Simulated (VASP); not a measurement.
# IrO (Pm-3m) in VASP: single point with PBE

Aim: the single point of IrO with PBE.

Everything below comes from runs of VASP 6.6.1. Logs are shortened: lines on timing, memory, paths and dates and some standing lists are left out, and cuts for length are marked.

## Step 1: The cell of the first run

The structure is cubic, space group Pm-3m (No. 221). Conventional cell: a = 2.810 Å, b = 2.810 Å, c = 2.810 Å, α = 90.00°, β = 90.00°, γ = 90.00°. Ir (site symmetry m-3m) has 8 O at 2.43 Å and 6 Ir at 2.81 Å within 3.2 Å. O (site symmetry m-3m) has 8 Ir at 2.43 Å and 6 O at 2.81 Å within 3.2 Å.

## Step 2: Single point, PBE, collinear spin

File INCAR:

```
PREC = Accurate
ENCUT = 600
EDIFF = 1E-6
ISMEAR = 0
SIGMA = 0.1
LREAL = False
LASPH = True
NELM = 200
ALGO = Normal
ISIF = 2
LWAVE = False
LCHARG = False
ISPIN = 2
MAGMOM = 2.5 0
LORBIT = 11
LMAXMIX = 4
GGA = PE
NBANDS = 18
GGA_COMPAT = False
```

File KPOINTS:

```
regular mesh
0
Gamma
  14 14 14
```

File POSCAR:

```
IrO
1.0
    2.8102479666      0.0000000000      0.0000000000
    0.0000000000      2.8102479666      0.0000000000
    0.0000000000      0.0000000000      2.8102479666
Ir O
1 1
Direct
    0.0000000000      0.0000000000      0.0000000000
    0.5000000000      0.5000000000      0.5000000000
```

Potentials or basis: VASP PAW PBE potentials, release 64 (Ir, O).

The run is started by

```
cat potpaw_PBE.64/Ir/POTCAR potpaw_PBE.64/O/POTCAR > POTCAR
mpirun -np 1 vasp_std > vasp.out
```

OUTCAR:

```text
PREC = Accurate
   ENCUT = 600
   EDIFF = 1E-6
   ISMEAR = 0
   LREAL = False
   LASPH = True
   NELM = 200
   ISIF = 2
   ISPIN = 2
   LORBIT = 11
   GGA = PE

 ion  position               nearest neighbor table
   1  0.000  0.000  0.000-   2 2.43   2 2.43   2 2.43   2 2.43   2 2.43   2 2.43   2 2.43   2 2.43

   2  0.500  0.500  0.500-   1 2.43   1 2.43   1 2.43   1 2.43   1 2.43   1 2.43   1 2.43   1 2.43

  LATTYP: Found a simple cubic cell.
 ALAT       =     2.8102479666

  Lattice vectors:

 A1 = (   2.8102479666,   0.0000000000,   0.0000000000)
 A2 = (   0.0000000000,   2.8102479666,   0.0000000000)
 A3 = (   0.0000000000,   0.0000000000,   2.8102479666)

Analysis of symmetry for initial positions (statically):
=====================================================================
 Subroutine PRICEL returns:
 Original cell was already a primitive cell.

 Routine SETGRP: Setting up the symmetry group for a
 simple cubic supercell.

 Subroutine GETGRP returns: Found 48 space group operations
 (whereof 48 operations were pure point group operations)
 out of a pool of 48 trial point group operations.

The static configuration has the point symmetry O_h .

Analysis of symmetry for dynamics (positions and initial velocities):
=====================================================================
 Subroutine PRICEL returns:
 Original cell was already a primitive cell.

 Routine SETGRP: Setting up the symmetry group for a
 simple cubic supercell.

 Subroutine GETGRP returns: Found 48 space group operations
 (whereof 48 operations were pure point group operations)
 out of a pool of 48 trial point group operations.

The dynamic configuration has the point symmetry O_h .

Analysis of structural, dynamic, and magnetic symmetry:
=====================================================================
 Subroutine PRICEL returns:
 Original cell was already a primitive cell.

 Routine SETGRP: Setting up the symmetry group for a
 simple cubic supercell.

 Subroutine GETGRP returns: Found 48 space group operations
 (whereof 48 operations were pure point group operations)
 out of a pool of 48 trial point group operations.

The overall configuration has the point symmetry O_h .

 Subroutine INISYM returns: Found 48 space group operations
 (whereof 48 operations are pure point group operations),
 and found     1 'primitive' translations

----------------------------------------------------------------------------------------

                                     Primitive cell

  volume of cell :      22.1939

  direct lattice vectors                    reciprocal lattice vectors
     2.810247967  0.000000000  0.000000000     0.355840485  0.000000000  0.000000000
     0.000000000  2.810247967  0.000000000     0.000000000  0.355840485  0.000000000
     0.000000000  0.000000000  2.810247967     0.000000000  0.000000000  0.355840485

  length of vectors
     2.810247967  2.810247967  2.810247967     0.355840485  0.355840485  0.355840485

  position of ions in fractional coordinates (direct lattice)
     0.000000000  0.000000000  0.000000000
     0.500000000  0.500000000  0.500000000

  ion indices of the primitive-cell ions
   primitive index   ion index
                 1           1
                 2           2

----------------------------------------------------------------------------------------

 KPOINTS: regular mesh

Automatic generation of k-mesh.
 Grid dimensions read from file:
 generate k-points for:   14   14   14

 Generating k-lattice:

  Cartesian coordinates                     Fractional coordinates (reciprocal lattice)
     0.025417178  0.000000000  0.000000000     0.071428571  0.000000000  0.000000000
     0.000000000  0.025417178  0.000000000     0.000000000  0.071428571  0.000000000
     0.000000000  0.000000000  0.025417178     0.000000000  0.000000000  0.071428571

  Length of vectors
     0.025417178  0.025417178  0.025417178

  Shift w.r.t. Gamma in fractional coordinates (k-lattice)
     0.000000000  0.000000000  0.000000000

 Subroutine IBZKPT returns following result:
 ===========================================

 Found    120 irreducible k-points:

 Following reciprocal coordinates:
            Coordinates               Weight
  0.000000  0.000000  0.000000      1.000000
  0.071429  0.000000  0.000000      6.000000
  0.142857  0.000000  0.000000      6.000000
  0.214286  0.000000  0.000000      6.000000
  0.285714  0.000000  0.000000      6.000000
  0.357143  0.000000  0.000000      6.000000
[... 16 lines left out ...]
  0.285714  0.214286  0.000000     24.000000
  0.357143  0.214286  0.000000     24.000000
 [... further k-points ...]
   k-points           NKPTS =    120   k-points in BZ     NKDIM =    120   number of bands    NBANDS=     18
   number of dos      NEDOS =    301   number of ions     NIONS =      2
   total plane-waves  NPLWV =  13824
   dimension x,y,z NGX =    24 NGY =   24 NGZ =   24
   dimension x,y,z NGXF=    48 NGYF=   48 NGZF=   48
   ions per type =               1   1
   NGX,Y,Z   is equivalent  to a cutoff of  14.20, 14.20, 14.20 a.u.
   NGXF,Y,Z  is equivalent  to a cutoff of  28.40, 28.40, 28.40 a.u.
 SYSTEM =  unknown system
   PREC   = accura    normal or accurate (medium, high low for compatibility)
   ISTART =      0    job   : 0-new  1-cont  2-samecut
   ICHARG =      2    charge: 1-file 2-atom 10-const
   ISPIN  =      2    spin polarized calculation?
   LNONCOLLINEAR =      F non collinear calculations
   LSORBIT =      F    spin-orbit coupling
   LASPH  =      T    aspherical Exc in radial PAW
   ENCUT  =  600.0 eV  44.10 Ry    6.64 a.u.   5.61  5.61  5.61*2*pi/ulx,y,z
   NELM   =    200;   NELMIN=  2; NELMDL= -5     # of ELM steps
   EDIFF  = 0.1E-05   stopping-criterion for ELM
   LREAL  =      F    real-space projection
   EDIFFG = 0.1E-04   stopping-criterion for IOM
   NSW    =      0    number of steps for IOM
   IBRION =     -1    ionic relax: 0-MD 1-quasi-New 2-CG
   NFREE  =      0    steps in history (QN), initial steepest desc. (CG)
   ISIF   =      2    stress and relaxation
   ISYM   =      2    0-nonsym 1-usesym 2-fastsym
   POTIM  = 0.5000    time-step for ionic-motion
   TEBEG  =    0.0;   TEEND  =   0.0 temperature during run
   PSTRESS=    0.0 pullay stress
   NELECT =      15.0000    total number of electrons
   NUPDOWN=      -1.0000    fix difference up-down
   EMIN   =  10.00;   EMAX   =-10.00  energy-range for DOS
   EFERMI =   0.00;   METHOD = LEGACY
   ISMEAR =     0;   SIGMA  =   0.10  broadening in eV -4-tet -1-fermi 0-gaus
   EFERMI_NEDOS =   21; number of points for ismear=-14 and -15
   IALGO  =     38    algorithm
   IMIX   =      4    mixing-type and parameters
     AMIX     =   0.40;   BMIX     =  1.00
     AMIX_MAG =   1.60;   BMIX_MAG =  1.00
  volume/ion in A,a.u.               =      11.10        74.89
  Fermi-wavevector in a.u.,A,eV,Ry     =   1.436682  2.714935 28.083170  2.064055
  Thomas-Fermi vector in A             =   2.555843
   LORBIT       =     11    0 simple, 1 ext, 2 COOP (PROOUT), +10 PAW based schemes
   GGA     = PE    functional components
   LHFCALC =     F    Hartree Fock is set to
   AEXX    =    0.0000 exact exchange contribution
   IVDW    =     0    specifies the selected vdW correction
   LEPSILON=     F    determine dielectric tensor
   LRPA    =     F    only Hartree local field effects (RPA)
 spin polarized calculation
 Gauss-broadening in eV      SIGMA  =   0.10
  energy-cutoff  :      600.00
  volume of cell :       22.19
 maximum number of plane-waves:       768
 NGX is ok and might be reduce to    24

 number of electron      15.0000004 magnetization       0.0002849

 Free energy of the ion-electron system (eV)
  ---------------------------------------------------
  ext. energy  EPLUGINS =         0.00000000
  ---------------------------------------------------
  free energy    TOTEN  =       -11.79860597 eV

  energy without entropy =      -11.78579188  energy(sigma->0) =      -11.79219893

 E-fermi :   8.0641     XC(G=0): -13.2461

 val. band max:        8.0560997078   @ k =   0.0714   0.0714   0.0000
 cond. band min:       8.0644476108   @ k =   0.5000   0.0000   0.0000
 fundamental gap:      0.0083479030
 Fermi energy:         8.0641199398

 spin component 1

 k-point     1 :       0.0000    0.0000    0.0000
  band No.  band energies     occupation
      1     -12.4360      1.00000
      2       2.9073      1.00000
      3       2.9073      1.00000
      4       4.2605      1.00000
      5       4.2605      1.00000
      6       4.2605      1.00000
[... 10 lines left out ...]
     17      32.1923      0.00000
     18      32.1923      0.00000

 k-point     2 :       0.0714    0.0000    0.0000
  band No.  band energies     occupation
      1     -12.3909      1.00000
      2       2.7181      1.00000
      3       2.9344      1.00000
      4       4.0344      1.00000
      5       4.1741      1.00000
      6       4.1741      1.00000
[... 10 lines left out ...]
     17      32.2467      0.00000
     18      32.5811      0.00000

 k-point     3 :       0.1429    0.0000    0.0000
  band No.  band energies     occupation
      1     -12.2619      1.00000
      2       1.9658      1.00000
      3       3.0116      1.00000
      4       3.9464      1.00000
      5       3.9464      1.00000
      6       4.2843      1.00000
[... 412 lines left out ...]
 k-point    23 :       0.2857    0.2143    0.0000
  band No.  band energies     occupation
      1     -11.6345      1.00000
      2       0.5382      1.00000
      3       2.2632      1.00000
      4       3.5437      1.00000
      5       4.1783      1.00000
      6       6.5673      1.00000
[... 10 lines left out ...]
     17      33.3079      0.00000
     18      34.2579      0.00000

 k-point    24 :       0.3571    0.2143    0.0000
  band No.  band energies     occupation
      1     -11.4820      1.00000
      2       0.0966      1.00000
      3       2.3346      1.00000
      4       3.4629      1.00000
      5       4.1416      1.00000
      6       6.9221      1.00000
[... 10 lines left out ...]
     17      33.9270      0.00000
     18      34.9351      0.00000

 [... further k-points ...]

 spin component 2

 k-point     1 :       0.0000    0.0000    0.0000
  band No.  band energies     occupation
      1     -12.4358      1.00000
      2       2.9074      1.00000
      3       2.9074      1.00000
      4       4.2607      1.00000
      5       4.2607      1.00000
      6       4.2607      1.00000
[... 10 lines left out ...]
     17      32.1920      0.00000
     18      32.1920      0.00000

 k-point     2 :       0.0714    0.0000    0.0000
  band No.  band energies     occupation
      1     -12.3907      1.00000
      2       2.7182      1.00000
      3       2.9345      1.00000
      4       4.0345      1.00000
      5       4.1743      1.00000
      6       4.1743      1.00000
[... 10 lines left out ...]
     17      32.2464      0.00000
     18      32.5809      0.00000

 k-point     3 :       0.1429    0.0000    0.0000
  band No.  band energies     occupation
      1     -12.2617      1.00000
      2       1.9659      1.00000
      3       3.0117      1.00000
      4       3.9466      1.00000
      5       3.9466      1.00000
      6       4.2844      1.00000
[... 412 lines left out ...]
 k-point    23 :       0.2857    0.2143    0.0000
  band No.  band energies     occupation
      1     -11.6343      1.00000
      2       0.5383      1.00000
      3       2.2633      1.00000
      4       3.5439      1.00000
      5       4.1784      1.00000
      6       6.5674      1.00000
[... 10 lines left out ...]
     17      33.3077      0.00000
     18      34.2578      0.00000

 k-point    24 :       0.3571    0.2143    0.0000
  band No.  band energies     occupation
      1     -11.4818      1.00000
      2       0.0967      1.00000
      3       2.3347      1.00000
      4       3.4630      1.00000
      5       4.1417      1.00000
      6       6.9221      1.00000
[... 10 lines left out ...]
     17      33.9269      0.00000
     18      34.9350      0.00000

 [... further k-points ...]

------------------------ aborting loop because EDIFF is reached ----------------------------------------

  FORCE on cell =-STRESS in cart. coord.  units (eV):
  Direction    XX          YY          ZZ          XY          YZ          ZX
  --------------------------------------------------------------------------------------
  -------------------------------------------------------------------------------------
  Total        0.0142614      0.0142614      0.0142614      0.0000000      0.0000000     -0.0000000
  in kB        1.0295277      1.0295277      1.0295277      0.0000000      0.0000000     -0.0000000
  external PRESSURE =       1.0295277 kB  Pullay stress =       0.0000000 kB

 VOLUME and BASIS-vectors are now :
 -----------------------------------------------------------------------------
  energy-cutoff  :      600.00
  volume of cell :       22.19
      direct lattice vectors                 reciprocal lattice vectors
     2.810247967  0.000000000  0.000000000     0.355840485  0.000000000  0.000000000
     0.000000000  2.810247967  0.000000000     0.000000000  0.355840485  0.000000000
     0.000000000  0.000000000  2.810247967     0.000000000  0.000000000  0.355840485

 POSITION                                       TOTAL-FORCE (eV/Angst)
 -----------------------------------------------------------------------------------
      0.00000      0.00000      0.00000         0.000000      0.000000      0.000000
      1.40512      1.40512      1.40512         0.000000      0.000000      0.000000
 -----------------------------------------------------------------------------------
    total drift:                                0.000000      0.000000     -0.000000

  FREE ENERGIE OF THE ION-ELECTRON SYSTEM (eV)
  ---------------------------------------------------
  free  energy   TOTEN  =       -11.7986059744 eV

  energy  without entropy=      -11.7857918766  energy(sigma->0) =      -11.79219893

 total charge

# of ion       s       p       d       tot
------------------------------------------
    1        0.493   0.425   6.932   7.850
    2        1.638   3.149   0.000   4.787
--------------------------------------------------
tot          2.132   3.574   6.932  12.638

 magnetization (x)

# of ion       s       p       d       tot
------------------------------------------
    1       -0.000  -0.000   0.000   0.000
    2       -0.000   0.000   0.000   0.000
--------------------------------------------------
tot         -0.000   0.000   0.000   0.000
```

Wall time 1.9 min (1 thread of Intel Xeon 8481C, shared host); peak memory 0.22 GiB.

What came out:

```
Free energy                                           : -11.7986 eV
Pressure                                              : 0.1 GPa
Net moment                                            : 0.00 μB per cell
Valence electrons inside the program's atomic spheres : Ir 7.85; O 4.79
```

Caveat: spin-orbit coupling is left out, which moves the levels of the heavy elements.
